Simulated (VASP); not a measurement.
# SiC (I-4m2) in VASP: a series of runs

The runs below take SiC through single point, relaxation of the atoms, with LDA.

All numbers are computed with VASP 6.6.1; they aren't measurements. Logs are shortened: lines on timing, memory, paths and dates and some standing lists are left out, and cuts for length are marked.

## Step 1: The cell of the first run

Symmetry: I-4m2, No. 119, tetragonal system. Conventional cell: a = 3.050 Å, b = 3.050 Å, c = 4.394 Å, α = 90.00°, β = 90.00°, γ = 90.00°. Within 2.5 Å of Si (site symmetry -4m2) lie 4 C at 1.88 Å. C (site symmetry -4m2) has 4 Si at 1.88 Å within 2.5 Å.

## Step 2: Single point, LDA (strained cell)

File INCAR:

```
SYSTEM = SiC
  PREC = Accurate
  ENCUT = 600
  EDIFF = 1E-6
  ISMEAR = 0
  SIGMA = 0.02
  LREAL = .FALSE.
  LASPH = .TRUE.
  NELM = 120
  ALGO = Normal
  ISIF = 2
  LWAVE = .FALSE.
  LCHARG = .FALSE.
  NBANDS = 11
  GGA_COMPAT = .FALSE.
```

File KPOINTS:

```
regular mesh
0
G
  10 10 10
  0 0 0
```

File POSCAR:

```
SiC
1.0
    0.0000000000      2.1563673967      2.1969514756
    2.1563673967      0.0000000000      2.1969514756
    2.1563673967      2.1563673967      0.0000000000
Si C
1 1
Direct
    0.0000000000      0.0000000000      0.0000000000
    0.2500000000      0.2500000000      0.2500000000
```

Potentials or basis: VASP PAW LDA potentials, release 64 (Si, C).

Launch:

```console
> cat potpaw_LDA.64/Si/POTCAR potpaw_LDA.64/C/POTCAR > POTCAR
> mpirun -np 1 vasp_std > vasp.out
```

OUTCAR:

```text
SYSTEM = SiC
   PREC = Accurate
   ENCUT = 600
   EDIFF = 1E-6
   ISMEAR = 0
   LREAL = .FALSE.
   LASPH = .TRUE.
   NELM = 120
   ISIF = 2

 ion  position               nearest neighbor table
   1  0.000  0.000  0.000-   2 1.88   2 1.88   2 1.88   2 1.88
   2  0.250  0.250  0.250-   1 1.88   1 1.88   1 1.88   1 1.88

  LATTYP: Found a body centered tetragonal cell.
 ALAT       =     3.0495640179
 C/A-ratio  =     1.4408298778

  Lattice vectors:

 A1 = (  -2.1563673967,   0.0000000000,   2.1969514756)
 A2 = (   2.1563673967,   0.0000000000,   2.1969514756)
 A3 = (   0.0000000000,   2.1563673967,  -2.1969514756)

Analysis of symmetry for initial positions (statically):
=====================================================================
 Subroutine PRICEL returns:
 Original cell was already a primitive cell.

 Routine SETGRP: Setting up the symmetry group for a
 body centered tetragonal supercell.

 Subroutine GETGRP returns: Found  8 space group operations
 (whereof  8 operations were pure point group operations)
 out of a pool of 16 trial point group operations.

The static configuration has the point symmetry D_2d.

Analysis of symmetry for dynamics (positions and initial velocities):
=====================================================================
 Subroutine PRICEL returns:
 Original cell was already a primitive cell.

 Routine SETGRP: Setting up the symmetry group for a
 body centered tetragonal supercell.

 Subroutine GETGRP returns: Found  8 space group operations
 (whereof  8 operations were pure point group operations)
 out of a pool of 16 trial point group operations.

The dynamic configuration has the point symmetry D_2d.

 Subroutine INISYM returns: Found  8 space group operations
 (whereof  8 operations are pure point group operations),
 and found     1 'primitive' translations

----------------------------------------------------------------------------------------

                                     Primitive cell

  volume of cell :      20.4313

  direct lattice vectors                    reciprocal lattice vectors
     0.000000000  2.156367397  2.196951476    -0.231871434  0.231871434  0.227588094
     2.156367397  0.000000000  2.196951476     0.231871434 -0.231871434  0.227588094
     2.156367397  2.156367397  0.000000000     0.231871434  0.231871434 -0.227588094

  length of vectors
     3.078395058  3.078395058  3.049564018     0.399155439  0.399155439  0.399155439

  position of ions in fractional coordinates (direct lattice)
     0.000000000  0.000000000  0.000000000
     0.250000000  0.250000000  0.250000000

  ion indices of the primitive-cell ions
   primitive index   ion index
                 1           1
                 2           2

----------------------------------------------------------------------------------------

 KPOINTS: regular mesh

Automatic generation of k-mesh.
 Grid dimensions read from file:
 generate k-points for:   10   10   10

 Generating k-lattice:

  Cartesian coordinates                     Fractional coordinates (reciprocal lattice)
    -0.023187143  0.023187143  0.022758809     0.100000000  0.000000000  0.000000000
     0.023187143 -0.023187143  0.022758809     0.000000000  0.100000000  0.000000000
     0.023187143  0.023187143 -0.022758809     0.000000000  0.000000000  0.100000000

  Length of vectors
     0.039915544  0.039915544  0.039915544

  Shift w.r.t. Gamma in fractional coordinates (k-lattice)
     0.000000000  0.000000000  0.000000000

 Subroutine IBZKPT returns following result:
 ===========================================

 Found    102 irreducible k-points:

 Following reciprocal coordinates:
            Coordinates               Weight
  0.000000  0.000000  0.000000      1.000000
  0.100000  0.000000  0.000000      8.000000
  0.200000  0.000000  0.000000      8.000000
  0.300000  0.000000  0.000000      8.000000
  0.400000  0.000000  0.000000      8.000000
  0.500000  0.000000  0.000000      4.000000
[... 16 lines left out ...]
  0.300000  0.300000  0.000000      2.000000
  0.400000  0.300000  0.000000      8.000000
 [... further k-points ...]
   k-points           NKPTS =    102   k-points in BZ     NKDIM =    102   number of bands    NBANDS=     11
   number of dos      NEDOS =    301   number of ions     NIONS =      2
   total plane-waves  NPLWV =  18816
   dimension x,y,z NGX =    28 NGY =   28 NGZ =   24
   dimension x,y,z NGXF=    56 NGYF=   56 NGZF=   48
   ions per type =               1   1
   NGX,Y,Z   is equivalent  to a cutoff of  15.12, 15.12, 13.08 a.u.
   NGXF,Y,Z  is equivalent  to a cutoff of  30.24, 30.24, 26.17 a.u.
 SYSTEM =  SiC
   PREC   = accura    normal or accurate (medium, high low for compatibility)
   ISTART =      0    job   : 0-new  1-cont  2-samecut
   ICHARG =      2    charge: 1-file 2-atom 10-const
   ISPIN  =      1    spin polarized calculation?
   LNONCOLLINEAR =      F non collinear calculations
   LSORBIT =      F    spin-orbit coupling
   LASPH  =      T    aspherical Exc in radial PAW
   ENCUT  =  600.0 eV  44.10 Ry    6.64 a.u.   6.15  6.15  6.09*2*pi/ulx,y,z
   NELM   =    120;   NELMIN=  2; NELMDL= -5     # of ELM steps
   EDIFF  = 0.1E-05   stopping-criterion for ELM
   LREAL  =      F    real-space projection
[... 7 lines left out ...]
   TEBEG  =    0.0;   TEEND  =   0.0 temperature during run
   PSTRESS=    0.0 pullay stress
   NELECT =       8.0000    total number of electrons
   NUPDOWN=      -1.0000    fix difference up-down
   EMIN   =  10.00;   EMAX   =-10.00  energy-range for DOS
   EFERMI =   0.00;   METHOD = LEGACY
   ISMEAR =     0;   SIGMA  =   0.02  broadening in eV -4-tet -1-fermi 0-gaus
   EFERMI_NEDOS =   21; number of points for ismear=-14 and -15
   IALGO  =     38    algorithm
   IMIX   =      4    mixing-type and parameters
     AMIX     =   0.40;   BMIX     =  1.00
     AMIX_MAG =   1.60;   BMIX_MAG =  1.00
  volume/ion in A,a.u.               =      10.22        68.94
  Fermi-wavevector in a.u.,A,eV,Ry     =   1.197676  2.263280 19.516589  1.434429
  Thomas-Fermi vector in A             =   2.333585
   LORBIT       =      0    0 simple, 1 ext, 2 COOP (PROOUT), +10 PAW based schemes
   GGA     = CA    functional components
   LHFCALC =     F    Hartree Fock is set to
   AEXX    =    0.0000 exact exchange contribution
   IVDW    =     0    specifies the selected vdW correction
   LEPSILON=     F    determine dielectric tensor
   LRPA    =     F    only Hartree local field effects (RPA)
 non-spin polarized calculation
 Gauss-broadening in eV      SIGMA  =   0.02
  energy-cutoff  :      600.00
  volume of cell :       20.43
 maximum number of plane-waves:       694
 NGX is ok and might be reduce to    28

 number of electron       8.0000000 magnetization

 Free energy of the ion-electron system (eV)
  ---------------------------------------------------
  ext. energy  EPLUGINS =         0.00000000
  ---------------------------------------------------
  free energy    TOTEN  =       -16.64030192 eV

  energy without entropy =      -16.64030192  energy(sigma->0) =      -16.64030192

 E-fermi :   8.3710     XC(G=0): -11.6109

 val. band max:        8.2505827193   @ k =   0.0000   0.0000   0.0000
 cond. band min:       9.4451862002   @ k =   0.5000   0.0000   0.5000
 fundamental gap:      1.1946034808
 Fermi energy:         8.3709669698

 k-point     1 :       0.0000    0.0000    0.0000
  band No.  band energies     occupation
      1      -7.2088      2.00000
      2       8.1198      2.00000
      3       8.2506      2.00000
      4       8.2506      2.00000
      5      14.6448      0.00000
      6      15.4717      0.00000
      7      15.4717      0.00000
      8      15.5183      0.00000
      9      22.4396      0.00000
     10      23.0262      0.00000
     11      24.5755      0.00000

 k-point     2 :       0.1000    0.0000    0.0000
  band No.  band energies     occupation
      1      -7.0108      2.00000
      2       7.2040      2.00000
      3       8.0231      2.00000
      4       8.1244      2.00000
      5      14.8282      0.00000
      6      15.7048      0.00000
      7      15.7233      0.00000
      8      15.8438      0.00000
      9      21.5224      0.00000
     10      21.9967      0.00000
     11      24.3904      0.00000

 k-point     3 :       0.2000    0.0000    0.0000
  band No.  band energies     occupation
      1      -6.4248      2.00000
      2       5.0855      2.00000
      3       7.6910      2.00000
      4       7.8355      2.00000
      5      14.4680      0.00000
      6      16.0440      0.00000
      7      16.1285      0.00000
      8      17.0314      0.00000
      9      20.9658      0.00000
     10      21.2107      0.00000
     11      23.5445      0.00000

 k-point     4 :       0.3000    0.0000    0.0000
  band No.  band energies     occupation
      1      -5.4844      2.00000
      2       2.7548      2.00000
      3       7.3514      2.00000
      4       7.5393      2.00000
      5      14.0448      0.00000
      6      15.8458      0.00000
      7      16.0523      0.00000
      8      17.9539      0.00000
      9      21.9023      0.00000
     10      21.9059      0.00000
     11      23.2988      0.00000
[... 239 lines left out ...]
 k-point    22 :      -0.2000    0.2000    0.0000
  band No.  band energies     occupation
      1      -5.1473      2.00000
      2       3.3762      2.00000
      3       4.8449      2.00000
      4       7.6678      2.00000
      5      14.8704      0.00000
      6      16.2309      0.00000
      7      16.6082      0.00000
      8      17.2377      0.00000
      9      19.7585      0.00000
     10      23.6704      0.00000
     11      26.9938      0.00000

 k-point    23 :       0.3000    0.3000    0.0000
  band No.  band energies     occupation
      1      -4.9534      2.00000
      2       3.7651      2.00000
      3       5.9309      2.00000
      4       5.9309      2.00000
      5      11.3559      0.00000
      6      13.8990      0.00000
      7      19.7361      0.00000
      8      19.7361      0.00000
      9      20.4342      0.00000
     10      25.5318      0.00000
     11      29.8227      0.00000

 k-point    24 :       0.4000    0.3000    0.0000
  band No.  band energies     occupation
      1      -4.0782      2.00000
      2       2.5541      2.00000
      3       5.0716      2.00000
      4       5.6771      2.00000
      5      11.0989      0.00000
      6      13.9528      0.00000
      7      19.7788      0.00000
      8      20.1677      0.00000
      9      21.8132      0.00000
     10      26.3929      0.00000
     11      29.4390      0.00000

 [... further k-points ...]
[... 5 lines left out ...]
  --------------------------------------------------------------------------------------
  -------------------------------------------------------------------------------------
  Total        0.0315243      0.0315243     -0.6124641      0.0000000     -0.0000000      0.0000000
  in kB        2.4720693      2.4720693    -48.0280858      0.0000000     -0.0000000      0.0000000
  external PRESSURE =     -14.3613157 kB  Pullay stress =       0.0000000 kB

 VOLUME and BASIS-vectors are now :
 -----------------------------------------------------------------------------
  energy-cutoff  :      600.00
  volume of cell :       20.43
      direct lattice vectors                 reciprocal lattice vectors
     0.000000000  2.156367397  2.196951476    -0.231871434  0.231871434  0.227588094
     2.156367397  0.000000000  2.196951476     0.231871434 -0.231871434  0.227588094
     2.156367397  2.156367397  0.000000000     0.231871434  0.231871434 -0.227588094

 POSITION                                       TOTAL-FORCE (eV/Angst)
 -----------------------------------------------------------------------------------
      0.00000      0.00000      0.00000         0.000000      0.000000     -0.000000
      1.07818      1.07818      1.09848        -0.000000     -0.000000      0.000000
 -----------------------------------------------------------------------------------
    total drift:                                0.000001      0.000001     -0.000005

  FREE ENERGIE OF THE ION-ELECTRON SYSTEM (eV)
  ---------------------------------------------------
  free  energy   TOTEN  =       -16.6403019235 eV

  energy  without entropy=      -16.6403019235  energy(sigma->0) =      -16.64030192
```

Run time: 29 s. Hardware: 1 thread of Intel Xeon 8481C, shared host; peak memory 0.15 GiB.

What came out:

- Free energy: -16.6403 eV
- Pressure: -1.4 GPa
- Band gap on the k mesh: 1.19 eV (least direct gap 4.49 eV)

Caveat: the cell differs from its parent crystal (strained cell); the stress differs along the axes, from -5 to 0 GPa. A k mesh can miss the band edges.

## Step 3: Single point, LDA

File INCAR:

```
SYSTEM = SiC
PREC     = Accurate       ! precision mode
ENCUT    = 600            ! plane-wave cutoff, eV
EDIFF    = 1E-6           ! SCF threshold, eV
ISMEAR   = 0              ! smearing method
SIGMA    = 0.01           ! smearing width, eV
LREAL    = .FALSE.        ! projectors in reciprocal space
LASPH    = .TRUE.         ! aspherical terms in the spheres
NELM     = 120            ! most SCF steps
ALGO     = Normal         ! electronic algorithm
ISIF     = 2              ! what is computed and relaxed
LWAVE    = .FALSE.        ! write WAVECAR
LCHARG   = .FALSE.        ! write CHGCAR
NBANDS   = 11             ! bands
GGA_COMPAT= .FALSE.
```

KPOINTS is that of step 2.

POSCAR is that of step 2.

Potentials or basis: VASP PAW LDA potentials, release 64 (Si, C).

Launch:

```console
> cat potpaw_LDA.64/Si/POTCAR potpaw_LDA.64/C/POTCAR > POTCAR
> mpirun -np 1 vasp_std > vasp.out
```

It took 33 s on 1 thread of Intel Xeon 8481C, shared host; peak memory 0.14 GiB.

Results (log left out):

```
Free energy            : -16.6403 eV
Pressure               : -1.4 GPa
Band gap on the k mesh : 1.19 eV (least direct gap 4.49 eV)
```

Stress tensor (GPa, compression positive):
```
 0.25  0.00  0.00
 0.00  0.25  0.00
 0.00  0.00 -4.80
```

Levels at points of the mesh, in eV from the valence-band top:
| k point | band 1 | band 2 | band 3 | band 4 | band 5 | band 6 | band 7 | band 8 | band 9 |
| --- | --- | --- | --- | --- | --- | --- | --- | --- | --- |
| (0.00, 0.00, 0.00) | -15.46 | -0.13 | 0.00 | 0.00 | 6.39 | 7.22 | 7.22 | 7.27 | 14.19 |
| (0.50, 0.00, 0.00) | -11.79 | -8.67 | -1.22 | -0.99 | 5.42 | 7.04 | 7.28 | 9.95 | 16.01 |
| (0.50, 0.50, 0.00) | -10.40 | -8.05 | -3.13 | -3.13 | 1.37 | 4.41 | 13.98 | 13.98 | 14.48 |
| (0.50, 0.00, 0.50) | -10.25 | -7.82 | -3.34 | -3.31 | 1.19 | 4.08 | 13.60 | 14.19 | 14.76 |

Caveat: the stress differs along the axes, from -5 to 0 GPa.

## Step 4: Relaxation of the atoms, LDA (strained cell)

File INCAR:

```
SYSTEM = SiC
ALGO = Normal ; EDIFF = 1E-7
EDIFFG = -0.002 ; ENCUT = 520
GGA = CA ; GGA_COMPAT = .False.
IBRION = 2 ; ISIF = 2
ISMEAR = 0 ; LASPH = .True.
LCHARG = .False. ; LREAL = .False.
LWAVE = .False. ; NELM = 120
NELMIN = 4 ; NSW = 60
PREC = Accurate ; SIGMA = 0.02
```

File KPOINTS:

```
k-points
0
Gamma
  10 10 10
  0 0 0
```

POSCAR is that of step 3.

Launch:

```console
> cat potpaw_LDA.64/Si/POTCAR potpaw_LDA.64/C/POTCAR > POTCAR
> mpirun -np 1 vasp_std > vasp.out
```

Run time: 19 s. Hardware: 1 thread of Intel Xeon 8481C, shared host; peak memory 0.13 GiB.

Results (log left out):

- Free energy: -16.6382 eV
- Pressure after relaxing: -1.3 GPa
- Band gap on the k mesh: 1.19 eV (least direct gap 4.49 eV)

Stress tensor (GPa, compression positive):
```
 0.39  0.00  0.00
 0.00  0.39  0.00
 0.00  0.00 -4.65
```

Final structure:
```cif
data_structure
_symmetry_space_group_name_H-M 'P 1'
_symmetry_Int_Tables_number 1
_cell_length_a 3.0784
_cell_length_b 3.0784
_cell_length_c 3.0496
_cell_angle_alpha 60.309
_cell_angle_beta 60.309
_cell_angle_gamma 59.381
_cell_volume 20.43
loop_
_atom_site_label
_atom_site_type_symbol
_atom_site_fract_x
_atom_site_fract_y
_atom_site_fract_z
_atom_site_occupancy
Si1 Si 0.00000 0.00000 0.00000 1
C1 C 0.25000 0.25000 0.25000 1
```

Levels at points of the mesh, in eV from the valence-band top:
| k point | band 2 | band 3 | band 4 | band 5 | band 6 | band 7 |
| --- | --- | --- | --- | --- | --- | --- |
| (0.00, 0.00, 0.00) | -0.13 | 0.00 | 0.00 | 6.39 | 7.22 | 7.22 |
| (0.50, 0.00, 0.00) | -8.67 | -1.22 | -0.99 | 5.42 | 7.04 | 7.28 |
| (0.50, 0.50, 0.00) | -8.05 | -3.13 | -3.13 | 1.37 | 4.41 | 13.98 |
| (0.50, 0.00, 0.50) | -7.82 | -3.34 | -3.31 | 1.19 | 4.08 | 13.61 |

Caveat: the cell differs from its parent crystal (strained cell). A k mesh can miss the band edges.

## Step 5: Summary

```csv
task,cell,cutoff (eV),smearing,gap on the mesh (eV),pressure (GPa)
single point,as given,600,gaussian 0.02 eV,1.19,-1.4
single point,as given,600,gaussian 0.01 eV,1.19,-1.4
relaxation of the atoms,atoms relaxed,520,gaussian 0.02 eV,1.19,-1.3
```

Alike in all rows: level LDA; potentials or basis VASP PAW LDA potentials, release 64 (Si, C); no spin polarisation; k mesh 10 × 10 × 10.

Caveats: the stress differs along the axes, from -5 to 0 GPa (at least some runs).

Total energies depend on the potentials used, so only differences within one code and one set of settings carry meaning.
